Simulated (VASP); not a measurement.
# MgS3: single point with PBE

The system is MgS3.

```
Mg S
1.0
     4.50711    0.00000    0.00000
    -2.25355    3.90327    0.00000
     0.00000    0.00000    5.23766
Mg S
1 3
Direct
  0.66667 0.33333 0.51920
  0.33333 0.66667 0.30565
  0.66667 0.33333 0.15138
  0.33333 0.66667 0.89015
```

The cell was built from a structure type or drawn by symmetry, and may not be a known phase.

```yaml
Program: VASP 6.6.1
Task: single point
Functional: PBE
Potentials_or_basis: VASP PAW PBE potentials, release 64 (Mg, S)
Cutoff: 600 eV
k_mesh: 6 × 6 × 4
Occupations: gaussian, width 0.1 eV
Spin: no spin polarisation
```

```json
{
 "Pressure": "7.8 GPa",
 "Largest force": "8.353 eV/Å",
 "Band gap on the k mesh": "zero (bands 10 and 11 overlap by 1.07 eV)"
}
```

Forces on the atoms (eV/Å):
```
Mg   0.000  0.000  8.353
S    0.000  0.000  0.312
S    0.000  0.000 -7.678
S    0.000  0.000 -0.987
```

Stress tensor (GPa, compression positive):
```
 2.24  0.00  0.00
 0.00  2.24  0.00
 0.00  0.00 18.80
```

Levels at points of the mesh, in eV from the Fermi level:
| k point | band 6 | band 7 | band 8 | band 9 | band 10 | band 11 | band 12 | band 13 | band 14 | band 15 |
| --- | --- | --- | --- | --- | --- | --- | --- | --- | --- | --- |
| (0.00, 0.00, 0.00) | -4.80 | -2.52 | -1.12 | -1.12 | -0.65 | -0.65 | 1.84 | 3.94 | 5.24 | 5.24 |
| (0.50, 0.00, 0.00) | -4.27 | -3.93 | -1.08 | -1.05 | 0.22 | 0.56 | 1.96 | 3.86 | 4.04 | 4.87 |
| (0.00, 0.00, 0.50) | -3.94 | -2.86 | -1.53 | -1.53 | -0.80 | -0.80 | -0.58 | 3.83 | 5.20 | 5.20 |
| (0.50, 0.00, 0.50) | -3.90 | -3.61 | -1.90 | -0.69 | -0.36 | 0.14 | 0.86 | 3.76 | 4.53 | 6.17 |

Run time: 71 s on 1 thread of Intel Xeon 8259CL, on a shared host, peak memory 0.24 GiB.

Caveat: the cell stands under pressure; forces of over 1 eV/Å act on the atoms, so gaps and moduli don't describe the material at rest.
